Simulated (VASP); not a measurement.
# Be2SeO4 (I422) in VASP: notebook

Be2SeO4 is run at these levels: PBE; tasks: single point, relaxation of cell and atoms.

All numbers are computed with VASP 6.6.1; they aren't measurements. Logs are shortened: lines on timing, memory, paths and dates and some standing lists are left out, and cuts for length are marked.

## 1. The cell of the first run

Symmetry: I422, No. 97, tetragonal system. Conventional cell: a = 5.304 Å, b = 5.304 Å, c = 4.416 Å, α = 90.00°, β = 90.00°, γ = 90.00°. Be (site symmetry 222) has 4 O at 1.63 Å and 2 Be at 2.21 Å within 2.3 Å. Within 3.0 Å of Se (site symmetry 422) lie 8 O at 2.28 Å and 4 Be at 2.65 Å. Within 2.3 Å of O (site symmetry 2) lie 2 Be at 1.63 Å and 2 Se at 2.28 Å.

The cell was generated, and may not be a known phase.

## 2. Single point, PBE

INCAR

```
SYSTEM = Be2SeO4
  PREC = Accurate
  ENCUT = 600
  EDIFF = 1E-6
  ISMEAR = 0
  SIGMA = 0.15
  LREAL = .False.
  LASPH = .True.
  NELM = 120
  ALGO = Normal
  ISIF = 2
  LWAVE = .False.
  LCHARG = .False.
  GGA = PE
  NBANDS = 26
  GGA_COMPAT = .False.
```

KPOINTS

```
regular mesh
0
Gamma
  3 3 3
  0 0 0
```

POSCAR

```
Be2SeO4
1.0
   -2.6518871993      2.6518871993      2.2077780717
    2.6518871993     -2.6518871993      2.2077780717
    2.6518871993      2.6518871993     -2.2077780717
Be Se O
2 1 4
Direct
    0.0000000000      0.5000000000      0.5000000000
    0.5000000000      0.0000000000      0.5000000000
    0.0000000000      0.0000000000      0.0000000000
    0.0897941796      0.9102058204      0.5000000000
    0.5897941796      0.0897941796      0.1795883592
    0.9102058204      0.4102058204      0.8204116408
    0.4102058204      0.5897941796      0.5000000000
```

Potentials or basis: VASP PAW PBE potentials, release 64 (Be, Se, O).

The run is started by

```console
$ cat potpaw_PBE.64/Be/POTCAR potpaw_PBE.64/Se/POTCAR potpaw_PBE.64/O/POTCAR > POTCAR
$ mpirun -np 1 vasp_std > vasp.out
```

OUTCAR:

```text
SYSTEM = Be2SeO4
   PREC = Accurate
   ENCUT = 600
   EDIFF = 1E-6
   ISMEAR = 0
   LREAL = .False.
   LASPH = .True.
   NELM = 120
   ISIF = 2
   GGA = PE

 ion  position               nearest neighbor table
   1  0.000  0.500  0.500-   4 1.63   5 1.63   6 1.63   7 1.63   2 2.21   2 2.21
   2  0.500  0.000  0.500-   4 1.63   5 1.63   6 1.63   7 1.63   1 2.21   1 2.21
   3  0.000  0.000  0.000-   5 2.28   7 2.28   4 2.28   5 2.28   6 2.28   4 2.28   6 2.28   7 2.28

   4  0.090  0.910  0.500-   1 1.63   2 1.63   3 2.28   3 2.28
   5  0.590  0.090  0.180-   1 1.63   2 1.63   3 2.28   3 2.28
   6  0.910  0.410  0.820-   1 1.63   2 1.63   3 2.28   3 2.28
   7  0.410  0.590  0.500-   1 1.63   2 1.63   3 2.28   3 2.28

  LATTYP: Found a body centered tetragonal cell.
 ALAT       =     5.3037743986
 C/A-ratio  =     0.8325309132

  Lattice vectors:

 A1 = (  -2.6518871993,   2.6518871993,   2.2077780717)
 A2 = (   2.6518871993,  -2.6518871993,   2.2077780717)
 A3 = (   2.6518871993,   2.6518871993,  -2.2077780717)

Analysis of symmetry for initial positions (statically):
=====================================================================
 Subroutine PRICEL returns:
 Original cell was already a primitive cell.

 Routine SETGRP: Setting up the symmetry group for a
 body centered tetragonal supercell.

 Subroutine GETGRP returns: Found  8 space group operations
 (whereof  8 operations were pure point group operations)
 out of a pool of 16 trial point group operations.

The static configuration has the point symmetry D_4 .

Analysis of symmetry for dynamics (positions and initial velocities):
=====================================================================
 Subroutine PRICEL returns:
 Original cell was already a primitive cell.

 Routine SETGRP: Setting up the symmetry group for a
 body centered tetragonal supercell.

 Subroutine GETGRP returns: Found  8 space group operations
 (whereof  8 operations were pure point group operations)
 out of a pool of 16 trial point group operations.

The dynamic configuration has the point symmetry D_4 .

 Subroutine INISYM returns: Found  8 space group operations
 (whereof  8 operations are pure point group operations),
 and found     1 'primitive' translations

----------------------------------------------------------------------------------------

                                     Primitive cell

  volume of cell :      62.1048

  direct lattice vectors                    reciprocal lattice vectors
    -2.651887199  2.651887199  2.207778072     0.000000000  0.188544973  0.226472038
     2.651887199 -2.651887199  2.207778072     0.188544973  0.000000000  0.226472038
     2.651887199  2.651887199 -2.207778072     0.188544973  0.188544973  0.000000000

  length of vectors
     4.351930083  4.351930083  4.351930083     0.294684222  0.294684222  0.266642858

  position of ions in fractional coordinates (direct lattice)
     0.000000000  0.500000000  0.500000000
     0.500000000  0.000000000  0.500000000
     0.000000000  0.000000000  0.000000000
     0.089794180  0.910205820  0.500000000
     0.589794180  0.089794180  0.179588359
     0.910205820  0.410205820  0.820411641
     0.410205820  0.589794180  0.500000000

  ion indices of the primitive-cell ions
   primitive index   ion index
                 1           1
                 2           2
                 3           3
                 4           4
                 5           5
                 6           6
                 7           7

----------------------------------------------------------------------------------------

 KPOINTS: regular mesh

Automatic generation of k-mesh.
 Grid dimensions read from file:
 generate k-points for:    3    3    3

 Generating k-lattice:

  Cartesian coordinates                     Fractional coordinates (reciprocal lattice)
     0.000000000  0.062848324  0.075490679     0.333333333  0.000000000  0.000000000
     0.062848324  0.000000000  0.075490679     0.000000000  0.333333333  0.000000000
     0.062848324  0.062848324  0.000000000     0.000000000  0.000000000  0.333333333

  Length of vectors
     0.098228074  0.098228074  0.088880953

  Shift w.r.t. Gamma in fractional coordinates (k-lattice)
     0.000000000  0.000000000  0.000000000

 Subroutine IBZKPT returns following result:
 ===========================================

 Found      6 irreducible k-points:

 Following reciprocal coordinates:
            Coordinates               Weight
  0.000000  0.000000  0.000000      1.000000
  0.333333 -0.000000  0.000000      8.000000
  0.333333  0.333333  0.000000      8.000000
 -0.333333  0.333333  0.000000      4.000000
 -0.333333  0.333333  0.333333      4.000000
 -0.333333 -0.333333  0.333333      2.000000
   k-points           NKPTS =      6   k-points in BZ     NKDIM =      6   number of bands    NBANDS=     26
   number of dos      NEDOS =    301   number of ions     NIONS =      7
   total plane-waves  NPLWV =  46656
   dimension x,y,z NGX =    36 NGY =   36 NGZ =   36
   dimension x,y,z NGXF=    72 NGYF=   72 NGZF=   72
   ions per type =               2   1   4
   NGX,Y,Z   is equivalent  to a cutoff of  13.75, 13.75, 13.75 a.u.
   NGXF,Y,Z  is equivalent  to a cutoff of  27.50, 27.50, 27.50 a.u.
 SYSTEM =  Be2SeO4
   PREC   = accura    normal or accurate (medium, high low for compatibility)
   ISTART =      0    job   : 0-new  1-cont  2-samecut
   ICHARG =      2    charge: 1-file 2-atom 10-const
   ISPIN  =      1    spin polarized calculation?
   LNONCOLLINEAR =      F non collinear calculations
   LSORBIT =      F    spin-orbit coupling
   LASPH  =      T    aspherical Exc in radial PAW
   ENCUT  =  600.0 eV  44.10 Ry    6.64 a.u.   8.69  8.69  8.69*2*pi/ulx,y,z
   NELM   =    120;   NELMIN=  2; NELMDL= -5     # of ELM steps
   EDIFF  = 0.1E-05   stopping-criterion for ELM
   LREAL  =      F    real-space projection
[... 7 lines left out ...]
   TEBEG  =    0.0;   TEEND  =   0.0 temperature during run
   PSTRESS=    0.0 pullay stress
   NELECT =      34.0000    total number of electrons
   NUPDOWN=      -1.0000    fix difference up-down
   EMIN   =  10.00;   EMAX   =-10.00  energy-range for DOS
   EFERMI =   0.00;   METHOD = LEGACY
   ISMEAR =     0;   SIGMA  =   0.15  broadening in eV -4-tet -1-fermi 0-gaus
   EFERMI_NEDOS =   21; number of points for ismear=-14 and -15
   IALGO  =     38    algorithm
   IMIX   =      4    mixing-type and parameters
     AMIX     =   0.40;   BMIX     =  1.00
     AMIX_MAG =   1.60;   BMIX_MAG =  1.00
  volume/ion in A,a.u.               =       8.87        59.87
  Fermi-wavevector in a.u.,A,eV,Ry     =   1.339243  2.530802 24.403017  1.793571
  Thomas-Fermi vector in A             =   2.467650
   LORBIT       =      0    0 simple, 1 ext, 2 COOP (PROOUT), +10 PAW based schemes
   GGA     = PE    functional components
   LHFCALC =     F    Hartree Fock is set to
   AEXX    =    0.0000 exact exchange contribution
   IVDW    =     0    specifies the selected vdW correction
   LEPSILON=     F    determine dielectric tensor
   LRPA    =     F    only Hartree local field effects (RPA)
 non-spin polarized calculation
 Gauss-broadening in eV      SIGMA  =   0.15
  energy-cutoff  :      600.00
  volume of cell :       62.10
 maximum number of plane-waves:      2089
   NGX = 17   NGY = 17   NGZ = 17

 number of electron      33.9999987 magnetization

 Free energy of the ion-electron system (eV)
  ---------------------------------------------------
  ext. energy  EPLUGINS =         0.00000000
  ---------------------------------------------------
  free energy    TOTEN  =       -39.72782754 eV

  energy without entropy =      -39.72782547  energy(sigma->0) =      -39.72782650

 E-fermi :   4.2384     XC(G=0): -11.1428

 val. band max:        3.7788909595   @ k =  -0.3333   0.3333   0.0000
 cond. band min:       4.6814588930   @ k =  -0.3333  -0.3333   0.3333
 fundamental gap:      0.9025679334
 Fermi energy:         4.2384039434

 k-point     1 :       0.0000    0.0000    0.0000
  band No.  band energies     occupation
      1     -15.6840      2.00000
      2     -13.1744      2.00000
      3     -12.4510      2.00000
      4     -12.4510      2.00000
      5      -7.7854      2.00000
      6      -2.6621      2.00000
[... 18 lines left out ...]
     25      17.7962      0.00000
     26      18.5991      0.00000

 k-point     2 :       0.3333   -0.0000    0.0000
  band No.  band energies     occupation
      1     -14.9678      2.00000
      2     -13.4602      2.00000
      3     -12.9729      2.00000
      4     -12.6448      2.00000
      5      -8.6166      2.00000
      6      -2.7608      2.00000
[... 18 lines left out ...]
     25      16.7030      0.00000
     26      17.3828      0.00000

 k-point     3 :       0.3333    0.3333    0.0000
  band No.  band energies     occupation
      1     -14.0410      2.00000
      2     -13.9626      2.00000
      3     -13.5107      2.00000
      4     -12.7407      2.00000
      5      -8.8682      2.00000
      6      -2.5766      2.00000
[... 18 lines left out ...]
     25      16.8704      0.00000
     26      17.4869      0.00000

 k-point     4 :      -0.3333    0.3333    0.0000
  band No.  band energies     occupation
      1     -15.0242      2.00000
      2     -13.5329      2.00000
      3     -13.0537      2.00000
      4     -12.4712      2.00000
      5      -8.4625      2.00000
      6      -2.8692      2.00000
[... 18 lines left out ...]
     25      16.8654      0.00000
     26      17.6242      0.00000

 k-point     5 :      -0.3333    0.3333    0.3333
  band No.  band energies     occupation
      1     -14.4342      2.00000
      2     -13.4647      2.00000
      3     -13.1654      2.00000
      4     -12.9319      2.00000
      5      -9.6414      2.00000
      6      -1.7237      2.00000
[... 18 lines left out ...]
     25      16.6943      0.00000
     26      18.0120      0.00000

 k-point     6 :      -0.3333   -0.3333    0.3333
  band No.  band energies     occupation
      1     -14.2429      2.00000
      2     -13.3632      2.00000
      3     -13.2974      2.00000
      4     -13.1044      2.00000
      5      -9.6319      2.00000
      6      -2.6277      2.00000
[... 18 lines left out ...]
     25      16.5741      0.00000
     26      16.7741      0.00000

------------------------ aborting loop because EDIFF is reached ----------------------------------------

  FORCE on cell =-STRESS in cart. coord.  units (eV):
  Direction    XX          YY          ZZ          XY          YZ          ZX
  --------------------------------------------------------------------------------------
  -------------------------------------------------------------------------------------
  Total       -0.3390754     -0.3390754     -0.1867255      0.0000000      0.0000000      0.0000000
  in kB       -8.7474486     -8.7474486     -4.8171349      0.0000000      0.0000000      0.0000000
  external PRESSURE =      -7.4373440 kB  Pullay stress =       0.0000000 kB

 VOLUME and BASIS-vectors are now :
 -----------------------------------------------------------------------------
  energy-cutoff  :      600.00
  volume of cell :       62.10
      direct lattice vectors                 reciprocal lattice vectors
    -2.651887199  2.651887199  2.207778072     0.000000000  0.188544973  0.226472038
     2.651887199 -2.651887199  2.207778072     0.188544973  0.000000000  0.226472038
     2.651887199  2.651887199 -2.207778072     0.188544973  0.188544973  0.000000000

 POSITION                                       TOTAL-FORCE (eV/Angst)
 -----------------------------------------------------------------------------------
      2.65189      0.00000      0.00000         0.000000     -0.000000      0.000000
      0.00000      2.65189      0.00000         0.000000     -0.000000      0.000000
      0.00000      0.00000      0.00000         0.000000     -0.000000      0.000000
      3.50158     -0.84970      1.10389         0.018923     -0.018923      0.000000
     -0.84970      1.80219      1.10389        -0.018923     -0.018923     -0.000000
      0.84970      3.50158      1.10389         0.018923      0.018923      0.000000
      1.80219      0.84970      1.10389        -0.018923      0.018923      0.000000
 -----------------------------------------------------------------------------------
    total drift:                                0.000000     -0.000000      0.000000

  FREE ENERGIE OF THE ION-ELECTRON SYSTEM (eV)
  ---------------------------------------------------
  free  energy   TOTEN  =       -39.7278275394 eV

  energy  without entropy=      -39.7278254665  energy(sigma->0) =      -39.72782650
```

It took 23 s on 1 thread of AMD EPYC (Zen 3), shared host; peak memory 0.18 GiB.

Results:

| Property | Result |
| --- | --- |
| Free energy | -39.7278 eV |
| Pressure | -0.7 GPa |
| Largest force | 0.027 eV/Å |
| Band gap on the k mesh | 0.90 eV (least direct gap 1.28 eV) |

Forces on the atoms (eV/Å):
```
Be   0.000  0.000  0.000
Be   0.000  0.000  0.000
Se   0.000  0.000  0.000
O    0.019 -0.019  0.000
O   -0.019 -0.019  0.000
O    0.019  0.019  0.000
O   -0.019  0.019  0.000
```

Caveat: the k points lie up to 0.62 Å⁻¹ apart. A k mesh can miss the band edges.

## 3. Relaxation of cell and atoms, PBE

This run uses another cell than the first one, of 13.40 Å³/atom.

INCAR

```
PREC     = Accurate       # precision mode
ENCUT    = 600            # plane-wave cutoff, eV
EDIFF    = 1E-7           # SCF threshold, eV
ISMEAR   = 0              # smearing method
SIGMA    = 0.15           # smearing width, eV
LREAL    = F              # projectors in reciprocal space
LASPH    = T              # aspherical terms in the spheres
NELM     = 120            # most SCF steps
ALGO     = Normal         # electronic algorithm
ISIF     = 3              # what is computed and relaxed
LWAVE    = F              # write WAVECAR
LCHARG   = F              # write CHGCAR
GGA      = PE             # functional
IBRION   = 2              # ionic algorithm
NSW      = 36             # ionic steps
EDIFFG   = -0.08          # ionic threshold
GGA_COMPAT= F            
NELMIN   = 4
```

KPOINTS

```
regular mesh
0
Gamma
  3 3 3
```

POSCAR

```
Be2SeO4
1.0
   -3.0845420400      3.0845420400      2.4652486400
    3.0845420400     -3.0845420400      2.4652486400
    3.0845420400      3.0845420400     -2.4652486400
Be Se O
2 1 4
Direct
    0.0000000000      0.5000000000      0.5000000000
    0.5000000000      0.0000000000      0.5000000000
    0.0000000000      0.0000000000      0.0000000000
    0.0794715300      0.9205284700      0.5000000000
    0.5794715300      0.0794715300      0.1589430600
    0.9205284700      0.4205284700      0.8410569400
    0.4205284700      0.5794715300      0.5000000000
```

Potentials or basis: VASP PAW PBE potentials, release 64 (Be, Se, O).

The run is started by

```console
$ cat potpaw_PBE.64/Be/POTCAR potpaw_PBE.64/Se/POTCAR potpaw_PBE.64/O/POTCAR > POTCAR
$ mpirun -np 1 vasp_std > vasp.out
```

It took 71 s on 1 thread of Intel Xeon 8481C, shared host; peak memory 0.25 GiB.

It converged, with:

- Free energy: -39.7957 eV
- Relaxed volume: 8.79 Å³/atom
- Relaxed cell: a = 4.337 Å, b = 4.337 Å, c = 4.337 Å, α = 104.95°, β = 104.95°, γ = 118.96°
- Space group after relaxing (to 0.1 Å): I422 (No. 97)
- Energy gained by relaxing: 732.1 meV/atom
- Ionic steps: 6
- Pressure after relaxing: 0.8 GPa
- Largest force after relaxing: 0.051 eV/Å
- Band gap on the k mesh: 0.93 eV (least direct gap 1.32 eV)

Forces in eV/Å, atoms in the order of the input:
```
Be   0.000  0.000  0.000
Be   0.000  0.000  0.000
Se   0.000  0.000  0.000
O    0.036 -0.036  0.000
O   -0.036 -0.036  0.000
O    0.036  0.036  0.000
O   -0.036  0.036  0.000
```

Step by step:
```
step  energy change (eV)  largest force (eV/Å)  pressure (GPa)  volume (Å³)
   1              0.0000                2.8689          -30.26        93.82
   2             -5.0449                0.8585           -0.24        63.46
   3             -5.0498                0.6393           -2.44        64.20
   4             -5.1159                0.1427           -1.35        62.67
   5             -5.1229                0.0819           -0.70        62.00
   6             -5.1245                0.0513            0.81        61.50
```

Final structure:
```
Be Se O
1.0
    -2.64196    2.64196    2.20277
     2.64196   -2.64196    2.20277
     2.64196    2.64196   -2.20277
Be Se O
2 1 4
Direct
  0.00000 0.50000 0.50000
  0.50000 0.00000 0.50000
  0.00000 0.00000 0.00000
  0.08950 0.91050 0.50000
  0.58950 0.08950 0.17899
  0.91050 0.41051 0.82101
  0.41051 0.58950 0.50000
```

Levels at points of the mesh, in eV from the valence-band top:
| k point | band 14 | band 15 | band 16 | band 17 | band 18 | band 19 | band 20 | band 21 |
| --- | --- | --- | --- | --- | --- | --- | --- | --- |
| (0.00, 0.00, 0.00) | -0.94 | -0.39 | -0.39 | -0.31 | 4.27 | 4.31 | 4.31 | 8.36 |

Caveat: the k points lie up to 0.62 Å⁻¹ apart in the final cell; the volume moved by over 15 % at a fixed basis, so the end points are rough; the relaxation stopped at a loose force limit of 0.08 eV/Å, so its end isn't a converged minimum. A k mesh can miss the band edges.
